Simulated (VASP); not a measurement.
# CoSi2 (P1) in VASP: further runs

CoSi2 is run at these levels: PBE; tasks: single point.

All numbers are computed with VASP 6.6.1; they aren't measurements. Logs are shortened: lines on timing, memory, paths and dates and some standing lists are left out, and cuts for length are marked.

**1. The cell of the first run**

The typed cell holds 3 atoms: a = 3.790 Å, b = 3.790 Å, c = 3.790 Å, α = 60.00°, β = 60.00°, γ = 60.00°.

**2. Single point, PBE (all Si atoms moved 0.2 Å in one direction)**

File INCAR:

```
ALGO = Normal ; EDIFF = 1E-6
ENCUT = 600 ; GGA = PE
GGA_COMPAT = False ; ISIF = 2
ISMEAR = 0 ; LASPH = True
LCHARG = False ; LREAL = False
LWAVE = False ; NBANDS = 16
NELM = 120 ; PREC = Accurate
SIGMA = 0.15
```

File KPOINTS:

```
k-points
0
Gamma
  12 12 12
```

File POSCAR:

```
CoSi2
1.0
    0.0000000000      2.6799390576      2.6799390576
    2.6799390576      0.0000000000      2.6799390576
    2.6799390576      2.6799390576      0.0000000000
Co Si
1 2
Direct
    0.0083259578     -0.0421152081      0.0224367268
    0.2458370211      0.2710576041      0.2387816366
    0.7458370211      0.7710576041      0.7387816366
```

Potentials or basis: VASP PAW PBE potentials, release 64 (Co, Si).

Started as:

```bash
$ cat potpaw_PBE.64/Co/POTCAR potpaw_PBE.64/Si/POTCAR > POTCAR
$ mpirun -np 1 vasp_std > vasp.out
```

OUTCAR:

```text
EDIFF = 1E-6
   ENCUT = 600
   GGA = PE
   ISIF = 2
   ISMEAR = 0
   LASPH = True
   LREAL = False
   NELM = 120
   PREC = Accurate

 ion  position               nearest neighbor table
   1  0.008  0.958  0.022-   2 2.13   3 2.22   3 2.28   3 2.29   2 2.37   2 2.38   2 2.43   3 2.52

   2  0.246  0.271  0.239-   1 2.13   1 2.37   1 2.38   1 2.43   3 2.68   3 2.68   3 2.68   3 2.68
                             3 2.68   3 2.68
   3  0.746  0.771  0.739-   1 2.22   1 2.28   1 2.29   1 2.52   2 2.68   2 2.68   2 2.68   2 2.68
                             2 2.68   2 2.68

  LATTYP: Found a face centered cubic cell.
 ALAT       =     5.3598781152

  Lattice vectors:

 A1 = (   0.0000000000,   2.6799390576,   2.6799390576)
 A2 = (   2.6799390576,   0.0000000000,   2.6799390576)
 A3 = (   2.6799390576,   2.6799390576,   0.0000000000)

Analysis of symmetry for initial positions (statically):
=====================================================================
 Subroutine PRICEL returns:
 Original cell was already a primitive cell.

 Routine SETGRP: Setting up the symmetry group for a
 face centered cubic supercell.

 Subroutine GETGRP returns: Found  1 space group operations
 (whereof  1 operations were pure point group operations)
 out of a pool of 48 trial point group operations.

The static configuration has the point symmetry C_1 .

Analysis of symmetry for dynamics (positions and initial velocities):
=====================================================================
 Subroutine PRICEL returns:
 Original cell was already a primitive cell.

 Routine SETGRP: Setting up the symmetry group for a
 face centered cubic supercell.

 Subroutine GETGRP returns: Found  1 space group operations
 (whereof  1 operations were pure point group operations)
 out of a pool of 48 trial point group operations.

The dynamic configuration has the point symmetry C_1 .

 Subroutine INISYM returns: Found  1 space group operations
 (whereof  1 operations are pure point group operations),
 and found     1 'primitive' translations

----------------------------------------------------------------------------------------

                                     Primitive cell

  volume of cell :      38.4950

  direct lattice vectors                    reciprocal lattice vectors
     0.000000000  2.679939058  2.679939058    -0.186571407  0.186571407  0.186571407
     2.679939058  0.000000000  2.679939058     0.186571407 -0.186571407  0.186571407
     2.679939058  2.679939058  0.000000000     0.186571407  0.186571407 -0.186571407

  length of vectors
     3.790006162  3.790006162  3.790006162     0.323151156  0.323151156  0.323151156

  position of ions in fractional coordinates (direct lattice)
     0.008325958  0.957884792  0.022436727
     0.245837021  0.271057604  0.238781637
     0.745837021  0.771057604  0.738781637

  ion indices of the primitive-cell ions
   primitive index   ion index
                 1           1
                 2           2
                 3           3

----------------------------------------------------------------------------------------

 KPOINTS: k-points

Automatic generation of k-mesh.
 Grid dimensions read from file:
 generate k-points for:   12   12   12

 Generating k-lattice:

  Cartesian coordinates                     Fractional coordinates (reciprocal lattice)
    -0.015547617  0.015547617  0.015547617     0.083333333  0.000000000  0.000000000
     0.015547617 -0.015547617  0.015547617     0.000000000  0.083333333  0.000000000
     0.015547617  0.015547617 -0.015547617     0.000000000  0.000000000  0.083333333

  Length of vectors
     0.026929263  0.026929263  0.026929263

  Shift w.r.t. Gamma in fractional coordinates (k-lattice)
     0.000000000  0.000000000  0.000000000

 Subroutine IBZKPT returns following result:
 ===========================================

 Found    868 irreducible k-points:

 Following reciprocal coordinates:
            Coordinates               Weight
  0.000000  0.000000  0.000000      1.000000
  0.083333  0.000000  0.000000      2.000000
  0.000000  0.083333  0.000000      2.000000
  0.000000  0.000000  0.083333      2.000000
  0.083333  0.083333  0.083333      2.000000
  0.166667  0.000000  0.000000      2.000000
[... 16 lines left out ...]
  0.000000  0.500000  0.000000      1.000000
  0.000000  0.000000  0.500000      1.000000
 [... further k-points ...]
   k-points           NKPTS =    868   k-points in BZ     NKDIM =    868   number of bands    NBANDS=     16
   number of dos      NEDOS =    301   number of ions     NIONS =      3
   total plane-waves  NPLWV =  27000
   dimension x,y,z NGX =    30 NGY =   30 NGZ =   30
   dimension x,y,z NGXF=    60 NGYF=   60 NGZF=   60
   ions per type =               1   2
   NGX,Y,Z   is equivalent  to a cutoff of  13.16, 13.16, 13.16 a.u.
   NGXF,Y,Z  is equivalent  to a cutoff of  26.32, 26.32, 26.32 a.u.
 SYSTEM =  unknown system
   PREC   = accura    normal or accurate (medium, high low for compatibility)
   ISTART =      0    job   : 0-new  1-cont  2-samecut
   ICHARG =      2    charge: 1-file 2-atom 10-const
   ISPIN  =      1    spin polarized calculation?
   LNONCOLLINEAR =      F non collinear calculations
   LSORBIT =      F    spin-orbit coupling
   LASPH  =      T    aspherical Exc in radial PAW
   ENCUT  =  600.0 eV  44.10 Ry    6.64 a.u.   7.57  7.57  7.57*2*pi/ulx,y,z
   NELM   =    120;   NELMIN=  2; NELMDL= -5     # of ELM steps
   EDIFF  = 0.1E-05   stopping-criterion for ELM
   LREAL  =      F    real-space projection
   EDIFFG = 0.1E-04   stopping-criterion for IOM
   NSW    =      0    number of steps for IOM
   IBRION =     -1    ionic relax: 0-MD 1-quasi-New 2-CG
   NFREE  =      0    steps in history (QN), initial steepest desc. (CG)
   ISIF   =      2    stress and relaxation
   ISYM   =      2    0-nonsym 1-usesym 2-fastsym
   POTIM  = 0.5000    time-step for ionic-motion
   TEBEG  =    0.0;   TEEND  =   0.0 temperature during run
   PSTRESS=    0.0 pullay stress
   NELECT =      17.0000    total number of electrons
   NUPDOWN=      -1.0000    fix difference up-down
   EMIN   =  10.00;   EMAX   =-10.00  energy-range for DOS
   EFERMI =   0.00;   METHOD = LEGACY
   ISMEAR =     0;   SIGMA  =   0.15  broadening in eV -4-tet -1-fermi 0-gaus
   EFERMI_NEDOS =   21; number of points for ismear=-14 and -15
   IALGO  =     38    algorithm
   IMIX   =      4    mixing-type and parameters
     AMIX     =   0.40;   BMIX     =  1.00
     AMIX_MAG =   1.60;   BMIX_MAG =  1.00
  volume/ion in A,a.u.               =      12.83        86.59
  Fermi-wavevector in a.u.,A,eV,Ry     =   1.246684  2.355890 21.146444  1.554220
  Thomas-Fermi vector in A             =   2.380850
   LORBIT       =      0    0 simple, 1 ext, 2 COOP (PROOUT), +10 PAW based schemes
   GGA     = PE    functional components
   LHFCALC =     F    Hartree Fock is set to
   AEXX    =    0.0000 exact exchange contribution
   IVDW    =     0    specifies the selected vdW correction
   LEPSILON=     F    determine dielectric tensor
   LRPA    =     F    only Hartree local field effects (RPA)
 non-spin polarized calculation
 Gauss-broadening in eV      SIGMA  =   0.15
  energy-cutoff  :      600.00
  volume of cell :       38.50
 maximum number of plane-waves:      1304
   NGX = 15   NGY = 15   NGZ = 15

 number of electron      16.9999998 magnetization

 Free energy of the ion-electron system (eV)
  ---------------------------------------------------
  ext. energy  EPLUGINS =         0.00000000
  ---------------------------------------------------
  free energy    TOTEN  =       -19.05933127 eV

  energy without entropy =      -19.04785135  energy(sigma->0) =      -19.05359131

 E-fermi :  10.0668     XC(G=0): -11.7299

 val. band max:       10.0632811829   @ k =   0.0000   0.0000   0.4167
 cond. band min:      10.0684603349   @ k =   0.0833   0.4167   0.0000
 fundamental gap:      0.0051791520
 Fermi energy:        10.0667653550

 k-point     1 :       0.0000    0.0000    0.0000
  band No.  band energies     occupation
      1      -3.0384      2.00000
      2       5.9424      2.00000
      3       5.9896      2.00000
      4       6.0014      2.00000
      5       8.0927      2.00000
      6       8.1052      2.00000
[... 8 lines left out ...]
     15      15.7848      0.00000
     16      15.8397      0.00000

 k-point     2 :       0.0833    0.0000    0.0000
  band No.  band energies     occupation
      1      -2.9332      2.00000
      2       5.7119      2.00000
      3       5.9986      2.00000
      4       6.0349      2.00000
      5       8.0607      2.00000
      6       8.0741      2.00000
[... 8 lines left out ...]
     15      15.4703      0.00000
     16      15.8145      0.00000

 k-point     3 :       0.0000    0.0833    0.0000
  band No.  band energies     occupation
      1      -2.9331      2.00000
      2       5.6920      2.00000
      3       6.0267      2.00000
      4       6.0352      2.00000
      5       8.0603      2.00000
      6       8.0733      2.00000
[... 8 lines left out ...]
     15      15.4727      0.00000
     16      15.7582      0.00000

 k-point     4 :       0.0000    0.0000    0.0833
  band No.  band energies     occupation
      1      -2.9332      2.00000
      2       5.7061      2.00000
      3       6.0147      2.00000
      4       6.0267      2.00000
      5       8.0609      2.00000
      6       8.0737      2.00000
[... 8 lines left out ...]
     15      15.4465      0.00000
     16      15.7992      0.00000

 k-point     5 :       0.0833    0.0833    0.0833
  band No.  band energies     occupation
      1      -2.9332      2.00000
      2       5.7111      2.00000
      3       6.0006      2.00000
      4       6.0340      2.00000
      5       8.0607      2.00000
      6       8.0741      2.00000
[... 8 lines left out ...]
     15      15.4699      0.00000
     16      15.8122      0.00000

 k-point     6 :       0.1667    0.0000    0.0000
  band No.  band energies     occupation
      1      -2.6196      2.00000
      2       5.0188      2.00000
      3       6.0990      2.00000
      4       6.1346      2.00000
      5       7.9902      2.00000
      6       8.0048      2.00000
[... 8 lines left out ...]
     15      15.7825      0.00000
     16      16.3882      0.00000
[... 267 lines left out ...]
 k-point    21 :       0.4167    0.4167    0.4167
  band No.  band energies     occupation
      1      -0.5262      2.00000
      2       1.7254      2.00000
      3       6.4430      2.00000
      4       6.4457      2.00000
      5       7.9951      2.00000
      6       8.1612      2.00000
[... 8 lines left out ...]
     15      19.5157      0.00000
     16      20.1236      0.00000

 k-point    22 :       0.5000    0.0000    0.0000
  band No.  band energies     occupation
      1       0.2731      2.00000
      2       0.8167      2.00000
      3       6.4602      2.00000
      4       6.4692      2.00000
      5       7.8675      2.00000
      6       8.2622      2.00000
[... 8 lines left out ...]
     15      20.4708      0.00000
     16      21.1484      0.00000

 k-point    23 :       0.0000    0.5000    0.0000
  band No.  band energies     occupation
      1       0.2759      2.00000
      2       0.8253      2.00000
      3       6.4725      2.00000
      4       6.4742      2.00000
      5       7.7811      2.00000
      6       8.3105      2.00000
[... 8 lines left out ...]
     15      20.4346      0.00000
     16      21.2117      0.00000

 k-point    24 :       0.0000    0.0000    0.5000
  band No.  band energies     occupation
      1       0.2738      2.00000
      2       0.8187      2.00000
      3       6.4618      2.00000
      4       6.4712      2.00000
      5       7.8525      2.00000
      6       8.2358      2.00000
[... 8 lines left out ...]
     15      20.4668      0.00000
     16      21.1635      0.00000

 [... further k-points ...]

------------------------ aborting loop because EDIFF is reached ----------------------------------------

  FORCE on cell =-STRESS in cart. coord.  units (eV):
  Direction    XX          YY          ZZ          XY          YZ          ZX
  --------------------------------------------------------------------------------------
  -------------------------------------------------------------------------------------
  Total        0.8263151      0.7083007      0.6710944     -0.4320340     -0.7088208      0.4689976
  in kB       34.3915313     29.4797307     27.9311900    -17.9814116    -29.5013756     19.5198469
  external PRESSURE =      30.6008173 kB  Pullay stress =       0.0000000 kB

 VOLUME and BASIS-vectors are now :
 -----------------------------------------------------------------------------
  energy-cutoff  :      600.00
  volume of cell :       38.50
      direct lattice vectors                 reciprocal lattice vectors
     0.000000000  2.679939058  2.679939058    -0.186571407  0.186571407  0.186571407
     2.679939058  0.000000000  2.679939058     0.186571407 -0.186571407  0.186571407
     2.679939058  2.679939058  0.000000000     0.186571407  0.186571407 -0.186571407

 POSITION                                       TOTAL-FORCE (eV/Angst)
 -----------------------------------------------------------------------------------
      2.62720      0.08244      2.58939         1.017045     -1.547398      1.684304
      1.36634      1.29875      1.38525        -0.879055      1.013543     -1.061382
      4.04628      3.97869      4.06519        -0.137989      0.533855     -0.622922
 -----------------------------------------------------------------------------------
    total drift:                               -0.000077      0.000035     -0.000090

  FREE ENERGIE OF THE ION-ELECTRON SYSTEM (eV)
  ---------------------------------------------------
  free  energy   TOTEN  =       -19.0593312719 eV

  energy  without entropy=      -19.0478513548  energy(sigma->0) =      -19.05359131
```

It took 9.9 min on 1 thread of Oxide Virtual Turin-like, shared host; peak memory 0.66 GiB.

What came out:

```
Free energy            : -19.0593 eV
Pressure               : 3.1 GPa
Largest force          : 2.503 eV/Å
Band gap on the k mesh : zero (an odd number of electrons rules out a gap without spin polarisation)
```

Forces in eV/Å, atoms in the order of the input:
```
Co   1.017 -1.547  1.684
Si  -0.879  1.014 -1.061
Si  -0.138  0.534 -0.623
```

Stress tensor (GPa, compression positive):
```
 3.44 -1.80  1.95
-1.80  2.95 -2.95
 1.95 -2.95  2.79
```

Levels at points of the mesh, in eV from the Fermi level:
| k point | band 7 | band 8 | band 9 | band 10 | band 11 | band 12 |
| --- | --- | --- | --- | --- | --- | --- |
| (0.00, 0.00, 0.00) | 0.63 | 2.96 | 3.06 | 3.23 | 3.61 | 3.77 |
| (0.50, 0.00, 0.00) | -1.74 | -0.38 | -0.24 | 2.24 | 3.41 | 3.80 |
| (0.00, 0.50, 0.00) | -1.69 | -0.44 | -0.37 | 2.65 | 3.41 | 3.43 |
| (0.00, 0.00, 0.50) | -1.69 | -0.44 | -0.24 | 2.32 | 3.42 | 3.72 |
| (0.50, 0.50, 0.50) | -1.73 | -0.39 | -0.24 | 2.25 | 3.41 | 3.79 |
| (0.50, 0.50, 0.00) | -1.92 | -1.84 | -1.41 | 1.50 | 2.87 | 8.57 |
| (0.00, 0.50, 0.50) | -1.95 | -1.85 | -1.39 | 1.50 | 2.88 | 8.52 |
| (0.50, 0.00, 0.50) | -1.92 | -1.84 | -1.40 | 1.50 | 2.88 | 8.56 |

Caveat: the cell differs from its parent crystal (all Si atoms moved 0.2 Å in one direction); the cell stands under pressure; an odd number of electrons without spin polarisation forces a metal; a magnetic or distorted state may lie lower. Spin polarisation is off, so any magnetic state and its effect on volume and gap are missing.

**3. Single point, PBE**

File INCAR:

```
SYSTEM = CoSi2
ALGO = Normal
EDIFF = 1E-6
ENCUT = 600
GGA = PE
GGA_COMPAT = .False.
ISIF = 2
ISMEAR = 0
LASPH = .True.
LCHARG = .False.
LREAL = .False.
LWAVE = .False.
NBANDS = 16
NELM = 120
PREC = Accurate
SIGMA = 0.15
```

File KPOINTS:

```
k-points
0
Gamma
  12 12 12
  0 0 0
```

POSCAR is that of step 2.

Potentials or basis: VASP PAW PBE potentials, release 64 (Co, Si).

Started as:

```bash
$ cat potpaw_PBE.64/Co/POTCAR potpaw_PBE.64/Si/POTCAR > POTCAR
$ mpirun -np 1 vasp_std > vasp.out
```

Wall time 7.4 min (1 thread of Oxide Virtual Turin-like, shared host); peak memory 0.66 GiB.

Results (log left out):

- Free energy: -19.0593 eV
- Pressure: 3.1 GPa
- Largest force: 2.503 eV/Å
- Band gap on the k mesh: zero (an odd number of electrons rules out a gap without spin polarisation)

Forces on the atoms (eV/Å):
```
Co   1.017 -1.547  1.684
Si  -0.879  1.014 -1.061
Si  -0.138  0.534 -0.623
```

Stress tensor (GPa, compression positive):
```
 3.44 -1.80  1.95
-1.80  2.95 -2.95
 1.95 -2.95  2.79
```

Levels at points of the mesh, in eV from the Fermi level:
| k point | band 7 | band 8 | band 9 | band 10 | band 11 | band 12 |
| --- | --- | --- | --- | --- | --- | --- |
| (0.00, 0.00, 0.00) | 0.63 | 2.96 | 3.06 | 3.23 | 3.61 | 3.77 |
| (0.50, 0.00, 0.00) | -1.74 | -0.38 | -0.24 | 2.24 | 3.41 | 3.80 |
| (0.00, 0.50, 0.00) | -1.69 | -0.44 | -0.37 | 2.65 | 3.41 | 3.43 |
| (0.00, 0.00, 0.50) | -1.69 | -0.44 | -0.24 | 2.32 | 3.42 | 3.72 |
| (0.50, 0.50, 0.50) | -1.73 | -0.39 | -0.24 | 2.25 | 3.41 | 3.79 |
| (0.50, 0.50, 0.00) | -1.92 | -1.84 | -1.41 | 1.50 | 2.87 | 8.57 |
| (0.00, 0.50, 0.50) | -1.95 | -1.85 | -1.39 | 1.50 | 2.88 | 8.52 |
| (0.50, 0.00, 0.50) | -1.92 | -1.84 | -1.40 | 1.50 | 2.88 | 8.56 |

Caveat: the cell stands under pressure; an odd number of electrons without spin polarisation forces a metal; a magnetic or distorted state may lie lower. Spin polarisation is off, so any magnetic state and its effect on volume and gap are missing.
